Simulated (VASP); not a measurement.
# SrLi2Ta2O7 in VASP: single point with PBE

Aim: the single point of SrLi2Ta2O7 with PBE.

Program: VASP 6.6.1. These are calculated values, not measurements. Logs are shortened: lines on timing, memory, paths and dates and some standing lists are left out, and cuts for length are marked.

## (1) The cell of the first run

The cell holds a slab with vacuum, 12 atoms: a = 13.103 Å, b = 3.922 Å, c = 10.329 Å, α = 90.00°, β = 90.00°, γ = 77.88°.

## (2) Single point, PBE

Input file INCAR:

```
SYSTEM = SrLi2Ta2O7
ALGO     = Normal         ! electronic algorithm
EDIFF    = 1E-6           ! SCF threshold, eV
ENCUT    = 650            ! plane-wave cutoff, eV
GGA      = PE             ! functional
GGA_COMPAT= .False.      
ISIF     = 2              ! what is computed and relaxed
ISMEAR   = -1             ! smearing method
LASPH    = .True.         ! aspherical terms in the spheres
LCHARG   = .False.        ! write CHGCAR
LREAL    = .False.        ! projectors in reciprocal space
LWAVE    = .False.        ! write WAVECAR
NBANDS   = 52             ! bands
NELM     = 120            ! most SCF steps
NELMDL   = -8           
PREC     = Accurate       ! precision mode
SIGMA    = 0.1            ! smearing width, eV
```

Input file KPOINTS:

```
k-points
0
Gamma
  2 4 2
  0 0 0
```

Input file POSCAR:

```
SrLi2Ta2O7
1.0
  -13.1026060000      0.0000000000      0.0000000000
   -0.8232720000      3.8343380000      0.0000000000
    0.0000000000      0.0000000000    -10.3286640000
Ta O Sr Li
2 7 1 2
Direct
    0.9659713590      0.5299316336      0.7821339720
    0.3862061443      0.3316134363      0.8232436451
    0.6463705290      0.6792489342      0.9070604872
    0.4859583545      0.2832358545      0.9350387427
    0.2800712960      0.3208819880      0.9171098992
    0.3875524104      0.8611679513      0.7483341505
    0.8770241549      0.5462241461      0.8850593843
    0.9794291012      0.0122114952      0.7648565197
    0.0820594540      0.4044171380      0.8809786048
    0.1636629469      0.9019241392      0.7817405039
    0.6514302094      0.1300258350      0.8756252503
    0.5384217203      0.6995577855      0.0032695419
```

Potentials or basis: VASP PAW PBE potentials, release 64 (Ta_pv, O, Sr_sv, Li_sv).

On the command line:

```
$ cat potpaw_PBE.64/Ta_pv/POTCAR potpaw_PBE.64/O/POTCAR potpaw_PBE.64/Sr_sv/POTCAR potpaw_PBE.64/Li_sv/POTCAR > POTCAR
$ mpirun -np 1 vasp_std > vasp.out
```

OUTCAR:

```text
SYSTEM = SrLi2Ta2O7
   EDIFF = 1E-6
   ENCUT = 650
   GGA = PE
   ISIF = 2
   ISMEAR = -1
   LASPH = .True.
   LREAL = .False.
   NELM = 120
   NELMDL = -8
   PREC = Accurate

 ion  position               nearest neighbor table
   1  0.966  0.530  0.782-   7 1.57   9 1.81   8 1.94   8 2.01  10 3.18  10 3.23
   2  0.386  0.332  0.823-   5 1.70   4 1.72   6 2.00   6 2.22  10 3.31  10 3.69
   3  0.646  0.679  0.907-  12 1.72  11 1.81  11 2.17
   4  0.486  0.283  0.935-   2 1.72  12 2.03  11 2.21
   5  0.280  0.321  0.917-   2 1.70  10 2.83  10 2.83
   6  0.388  0.861  0.748-   2 2.00   2 2.22  10 2.92
   7  0.877  0.546  0.885-   1 1.57
   8  0.979  0.012  0.765-   1 1.94   1 2.01  10 2.37
   9  0.082  0.404  0.881-   1 1.81  10 2.28  10 2.62
  10  0.164  0.902  0.782-   9 2.28   8 2.37   9 2.62   5 2.83   5 2.83   6 2.92   1 3.18   1 3.23
                             2 3.31   2 3.69
  11  0.651  0.130  0.876-   3 1.81   3 2.17   4 2.21
  12  0.538  0.700  0.003-   3 1.72   4 2.03

  LATTYP: Found a simple monoclinic cell.
 ALAT       =     3.9217247079
 B/A-ratio  =     2.6337044972
 C/A-ratio  =     3.2802062497
 COS(beta)  =    -0.0910401880

  Lattice vectors:

 A1 = (  -0.8232720000,   3.8343380000,   0.0000000000)
 A2 = (   0.0000000000,   0.0000000000, -10.3286640000)
 A3 = ( -12.2793340000,  -3.8343380000,   0.0000000000)

Analysis of symmetry for initial positions (statically):
=====================================================================
 Subroutine PRICEL returns:
 Original cell was already a primitive cell.

 Routine SETGRP: Setting up the symmetry group for a
 simple monoclinic supercell.

 Subroutine GETGRP returns: Found  1 space group operations
 (whereof  1 operations were pure point group operations)
 out of a pool of  4 trial point group operations.

The static configuration has the point symmetry C_1 .

Analysis of symmetry for dynamics (positions and initial velocities):
=====================================================================
 Subroutine PRICEL returns:
 Original cell was already a primitive cell.

 Routine SETGRP: Setting up the symmetry group for a
 simple monoclinic supercell.

 Subroutine GETGRP returns: Found  1 space group operations
 (whereof  1 operations were pure point group operations)
 out of a pool of  4 trial point group operations.

The dynamic configuration has the point symmetry C_1 .

 Subroutine INISYM returns: Found  1 space group operations
 (whereof  1 operations are pure point group operations),
 and found     1 'primitive' translations

----------------------------------------------------------------------------------------

                                     Primitive cell

  volume of cell :     518.9102

  direct lattice vectors                    reciprocal lattice vectors
   -13.102606000  0.000000000  0.000000000    -0.076320695 -0.016386842  0.000000000
    -0.823272000  3.834338000  0.000000000     0.000000000  0.260801213  0.000000000
     0.000000000  0.000000000-10.328664000     0.000000000  0.000000000 -0.096817943

  length of vectors
    13.102606000  3.921724708 10.328664000     0.078060087  0.260801213  0.096817943

  position of ions in fractional coordinates (direct lattice)
     0.965971359  0.529931634  0.782133972
     0.386206144  0.331613436  0.823243645
     0.646370529  0.679248934  0.907060487
     0.485958354  0.283235854  0.935038743
     0.280071296  0.320881988  0.917109899
     0.387552410  0.861167951  0.748334150
     0.877024155  0.546224146  0.885059384
     0.979429101  0.012211495  0.764856520
     0.082059454  0.404417138  0.880978605
     0.163662947  0.901924139  0.781740504
     0.651430209  0.130025835  0.875625250
     0.538421720  0.699557785  0.003269542

  ion indices of the primitive-cell ions
   primitive index   ion index
                 1           1
                 2           2
                 3           3
                 4           4
                 5           5
                 6           6
                 7           7
                 8           8
                 9           9
                10          10
                11          11
                12          12

----------------------------------------------------------------------------------------

 KPOINTS: k-points

Automatic generation of k-mesh.
 Grid dimensions read from file:
 generate k-points for:    2    4    2

 Generating k-lattice:

  Cartesian coordinates                     Fractional coordinates (reciprocal lattice)
    -0.038160348 -0.008193421  0.000000000     0.500000000  0.000000000  0.000000000
     0.000000000  0.065200303  0.000000000     0.000000000  0.250000000  0.000000000
     0.000000000  0.000000000 -0.048408971     0.000000000  0.000000000  0.500000000

  Length of vectors
     0.039030043  0.065200303  0.048408971

  Shift w.r.t. Gamma in fractional coordinates (k-lattice)
     0.000000000  0.000000000  0.000000000

 Subroutine IBZKPT returns following result:
 ===========================================

 Found     12 irreducible k-points:

 Following reciprocal coordinates:
            Coordinates               Weight
  0.000000  0.000000  0.000000      1.000000
  0.500000  0.000000  0.000000      1.000000
  0.000000  0.250000  0.000000      2.000000
  0.500000  0.250000  0.000000      2.000000
  0.000000  0.500000  0.000000      1.000000
  0.500000  0.500000  0.000000      1.000000
  0.000000  0.000000  0.500000      1.000000
  0.500000  0.000000  0.500000      1.000000
  0.000000  0.250000  0.500000      2.000000
  0.500000  0.250000  0.500000      2.000000
  0.000000  0.500000  0.500000      1.000000
  0.500000  0.500000  0.500000      1.000000
   k-points           NKPTS =     12   k-points in BZ     NKDIM =     12   number of bands    NBANDS=     52
   number of dos      NEDOS =    301   number of ions     NIONS =     12
   total plane-waves  NPLWV = 362880
   dimension x,y,z NGX =   112 NGY =   36 NGZ =   90
   dimension x,y,z NGXF=   224 NGYF=   72 NGZF=  180
   ions per type =               2   7   1   2
   NGX,Y,Z   is equivalent  to a cutoff of  14.21, 15.26, 14.49 a.u.
   NGXF,Y,Z  is equivalent  to a cutoff of  28.42, 30.52, 28.97 a.u.
 SYSTEM =  SrLi2Ta2O7
   PREC   = accura    normal or accurate (medium, high low for compatibility)
   ISTART =      0    job   : 0-new  1-cont  2-samecut
   ICHARG =      2    charge: 1-file 2-atom 10-const
   ISPIN  =      1    spin polarized calculation?
   LNONCOLLINEAR =      F non collinear calculations
   LSORBIT =      F    spin-orbit coupling
   LASPH  =      T    aspherical Exc in radial PAW
   ENCUT  =  650.0 eV  47.77 Ry    6.91 a.u.  27.24  8.15 21.47*2*pi/ulx,y,z
   NELM   =    120;   NELMIN=  2; NELMDL= -8     # of ELM steps
   EDIFF  = 0.1E-05   stopping-criterion for ELM
   LREAL  =      F    real-space projection
   EDIFFG = 0.1E-04   stopping-criterion for IOM
   NSW    =      0    number of steps for IOM
   IBRION =     -1    ionic relax: 0-MD 1-quasi-New 2-CG
   NFREE  =      0    steps in history (QN), initial steepest desc. (CG)
   ISIF   =      2    stress and relaxation
   ISYM   =      2    0-nonsym 1-usesym 2-fastsym
   POTIM  = 0.5000    time-step for ionic-motion
   TEBEG  =    0.0;   TEEND  =   0.0 temperature during run
   PSTRESS=    0.0 pullay stress
   NELECT =      80.0000    total number of electrons
   NUPDOWN=      -1.0000    fix difference up-down
   EMIN   =  10.00;   EMAX   =-10.00  energy-range for DOS
   EFERMI =   0.00;   METHOD = LEGACY
   ISMEAR =    -1;   SIGMA  =   0.10  broadening in eV -4-tet -1-fermi 0-gaus
   EFERMI_NEDOS =   21; number of points for ismear=-14 and -15
   IALGO  =     38    algorithm
   IMIX   =      4    mixing-type and parameters
     AMIX     =   0.40;   BMIX     =  1.00
     AMIX_MAG =   1.60;   BMIX_MAG =  1.00
  volume/ion in A,a.u.               =      43.24       291.81
  Fermi-wavevector in a.u.,A,eV,Ry     =   0.877824  1.658847 10.484307  0.770575
  Thomas-Fermi vector in A             =   1.997826
   LORBIT       =      0    0 simple, 1 ext, 2 COOP (PROOUT), +10 PAW based schemes
   GGA     = PE    functional components
   LHFCALC =     F    Hartree Fock is set to
   AEXX    =    0.0000 exact exchange contribution
   IVDW    =     0    specifies the selected vdW correction
   LEPSILON=     F    determine dielectric tensor
   LRPA    =     F    only Hartree local field effects (RPA)
 non-spin polarized calculation
  energy-cutoff  :      650.00
  volume of cell :      518.91
 maximum number of plane-waves:     19592
 NGX is ok and might be reduce to   112
   NGX = 55   NGY = 17   NGZ = 43

 number of electron      79.9999998 magnetization

 Free energy of the ion-electron system (eV)
  ---------------------------------------------------
  ext. energy  EPLUGINS =         0.00000000
  ---------------------------------------------------
  free energy    TOTEN  =       -84.99946708 eV

  energy without entropy =      -84.86453071  energy(sigma->0) =      -84.93199890

 E-fermi :  -1.5008     XC(G=0):  -4.2715

 val. band max:       -1.5604065977   @ k =   0.0000   0.0000   0.5000
 cond. band min:      -1.4557661813   @ k =   0.5000   0.0000   0.0000
 fundamental gap:      0.1046404164
 Fermi energy:        -1.5008467489

 k-point     1 :       0.0000    0.0000    0.0000
  band No.  band energies     occupation
      1     -46.4809      2.00000
      2     -45.3283      2.00000
      3     -38.0869      2.00000
      4     -38.0249      2.00000
      5     -37.9130      2.00000
      6     -37.4653      2.00000
[... 44 lines left out ...]
     51       2.2100      0.00000
     52       2.4219      0.00000
[... 603 lines left out ...]
     51       2.9458      0.00000
     52       3.1954      0.00000

------------------------ aborting loop because EDIFF is reached ----------------------------------------

  FORCE on cell =-STRESS in cart. coord.  units (eV):
  Direction    XX          YY          ZZ          XY          YZ          ZX
  --------------------------------------------------------------------------------------
  -------------------------------------------------------------------------------------
  Total       30.4813021     -1.8074598     14.4806782      7.7707405     -3.1590316     -8.5261606
  in kB       94.1134886     -5.5806785     44.7102667     23.9927906     -9.7537658    -26.3252113
  external PRESSURE =      44.4143589 kB  Pullay stress =       0.0000000 kB

 VOLUME and BASIS-vectors are now :
 -----------------------------------------------------------------------------
  energy-cutoff  :      650.00
  volume of cell :      518.91
      direct lattice vectors                 reciprocal lattice vectors
   -13.102606000  0.000000000  0.000000000    -0.076320695 -0.016386842  0.000000000
    -0.823272000  3.834338000  0.000000000     0.000000000  0.260801213  0.000000000
     0.000000000  0.000000000-10.328664000     0.000000000  0.000000000 -0.096817943

 POSITION                                       TOTAL-FORCE (eV/Angst)
 -----------------------------------------------------------------------------------
    -13.09302      2.03194     -8.07840        -6.436324     -1.118082      7.887548
     -5.33332      1.27152     -8.50301        -2.450584      0.063952      5.459189
     -9.02835      2.60447     -9.36872        -0.115987     -0.686040      0.504227
     -6.60050      1.08602     -9.65770        -2.349341     -0.414229     -2.742204
     -3.93384      1.23037     -9.47252         3.718376      0.995886     -2.181285
     -5.78692      3.30201     -7.72929         0.837624     -1.074456     -0.344446
    -11.94099      2.09441     -9.14148         9.993051      1.412195     -9.275853
    -12.84313      0.04682     -7.89995         0.013800      0.052429      2.705479
     -1.40814      1.55067     -9.09933        -1.740911      0.786719     -0.415095
     -2.88694      3.45828     -8.07433        -1.125902     -0.595144     -1.368567
     -8.64248      0.49856     -9.04404        -0.324049      0.544974     -0.417218
     -7.63065      2.68234     -0.03377        -0.019752      0.031795      0.188224
 -----------------------------------------------------------------------------------
    total drift:                                0.000061      0.000015      0.000038

  FREE ENERGIE OF THE ION-ELECTRON SYSTEM (eV)
  ---------------------------------------------------
  free  energy   TOTEN  =       -84.9994670836 eV

  energy  without entropy=      -84.8645307111  energy(sigma->0) =      -84.93199890
```

It took 42 min on 1 thread of Intel Xeon 8259CL, shared host; peak memory 0.98 GiB.

What came out:

* Free energy: -84.9995 eV
* Largest force: 13.708 eV/Å

Forces in eV/Å, atoms in the order of the input:
```
Ta  -6.436 -1.118  7.888
Ta  -2.451  0.064  5.459
O   -0.116 -0.686  0.504
O   -2.349 -0.414 -2.742
O    3.718  0.996 -2.181
O    0.838 -1.074 -0.344
O    9.993  1.412 -9.276
O    0.014  0.052  2.705
O   -1.741  0.787 -0.415
Sr  -1.126 -0.595 -1.369
Li  -0.324  0.545 -0.417
Li  -0.020  0.032  0.188
```

Caveat: the k points lie up to 0.41 Å⁻¹ apart; spin-orbit coupling is left out, which moves the levels of the heavy elements.
